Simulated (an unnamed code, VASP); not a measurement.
# One calculation of Mo3HS6, two programs

Contents of INCAR:

```
PREC     = Accurate       # precision mode
ENCUT    = 400            # plane-wave cutoff, eV
EDIFF    = 1E-6           # SCF threshold, eV
ISMEAR   = 0              # smearing method
SIGMA    = 0.1            # smearing width, eV
LREAL    = F              # projectors in reciprocal space
LASPH    = T              # aspherical terms in the spheres
NELM     = 120            # most SCF steps
ALGO     = Normal         # electronic algorithm
ISIF     = 2              # what is computed and relaxed
LWAVE    = F              # write WAVECAR
LCHARG   = T              # write CHGCAR
LDIPOL   = T            
IDIPOL   = 3            
DIPOL    = 0.5 0.5 0.475
GGA      = PS             # functional
LELF     = T              # ELF
LVHAR    = T            
LVACPOTAV= T            
NBANDS   = 50             # bands
GGA_COMPAT= F            
NELMDL   = -8
```

KPOINTS

```
Automatic mesh
0
Gamma
  10 5 1
```

File POSCAR:

```
Mo3HS6
1.0
    3.1204068985      0.0000000000      0.0000000000
   -1.5602034492      6.1523257957      0.0000000000
    0.0000000000      0.0000000000     25.6597815141
S Mo H
6 3 1
Direct
    0.8927216587      0.7854433174      0.3312576919
    0.1715891272      0.3431782543      0.3824398182
    0.4248770516      0.8497541032      0.4354374436
    0.7047428115      0.4094654124      0.4861970894
    0.9628665561      0.9257405526      0.5411345583
    0.1730160878      0.3460381128      0.6172031673
    0.5321553930      0.0643107859      0.3568487551
    0.0634283179      0.1268429315      0.4560351157
    0.6028601598      0.2057221030      0.5588565878
    0.1730160878      0.8460381128      0.5828857629
```

Input for the unnamed code:

```yaml
crystal:
  lattice:
    - [3.1204068985, 0.0, 0.0]
    - [-1.5602034492, 6.1523257957, 0.0]
    - [0.0, 0.0, 25.6597815141]
  atoms:
    - { symbol: S, position: [0.8927216587, 0.7854433174, 0.3312576919] }
    - { symbol: Mo, position: [0.532155393, 0.0643107859, 0.3568487551] }
    - { symbol: S, position: [0.1715891272, 0.3431782543, 0.3824398182] }
    - { symbol: S, position: [0.4248770516, 0.8497541032, 0.4354374436] }
    - { symbol: Mo, position: [0.0634283179, 0.1268429315, 0.4560351157] }
    - { symbol: S, position: [0.7047428115, 0.4094654124, 0.4861970894] }
    - { symbol: S, position: [0.9628665561, 0.9257405526, 0.5411345583] }
    - { symbol: Mo, position: [0.6028601598, 0.205722103, 0.5588565878] }
    - { symbol: S, position: [0.1730160878, 0.3460381128, 0.6172031673] }
    - { symbol: H, position: [0.1730160878, 0.8460381128, 0.5828857629] }
basis:
  ecutwfc: 420
kpoints:
  mp_grid: { grid: [10, 5, 1] }
hamiltonian:
  xc: pbesol
scf:
  occupations: { method: gaussian, width: 0.1 }
  lower_state_search: standard
output:
  forces: true
  eigenvalues: true
efield:
  axis: 3
  dipole_correction: true
  ramp_width: 0.04
```

Alike in both runs: task single point; functional PBEsol; k mesh 10 × 5 × 1; occupations gaussian, width 0.1 eV; no spin polarisation.

|  | VASP | unnamed code |
| --- | --- | --- |
| version | VASP 6.6.1 | unnamed code |
| potentials or method | VASP PAW PBE potentials, release 64 (S, Mo_sv, H) | scalar-relativistic, plane waves, PAW |
| plane-wave cutoff (eV) | 400 | 420 |
| valence electrons in the cell | 79 | 79 |

The unnamed code gave:

- gap on the k mesh at the Fermi level (eV): none
- rms of the force components (eV/Å): 0.907

Problem. What did VASP give for the same quantities?

Solution. gap on the k mesh at the Fermi level (eV): none; rms of the force components (eV/Å): 0.911.

VASP's potentials were made for PBE, not for PBEsol. A gap of «none» marks a metal or a gap that the smearing closes. With one functional, cell and mesh, what is left measures potentials, basis and numerics.

How long it took:

- unnamed code: 15 s of wall time on 4 threads of an Intel Xeon Platinum 8259CL (Skylake/Cascade Lake), started by `dft run input.yaml --threads 4 --pin off --max-ram 10240MiB --backend cpu --events-out ev --progress --plain --runs-dir out`.

Each time is that of a single run on a host shared with other jobs, which can slow it. A run may also have computed things that aren't shown. The unnamed code was a development build. These times show the scale of the cost.
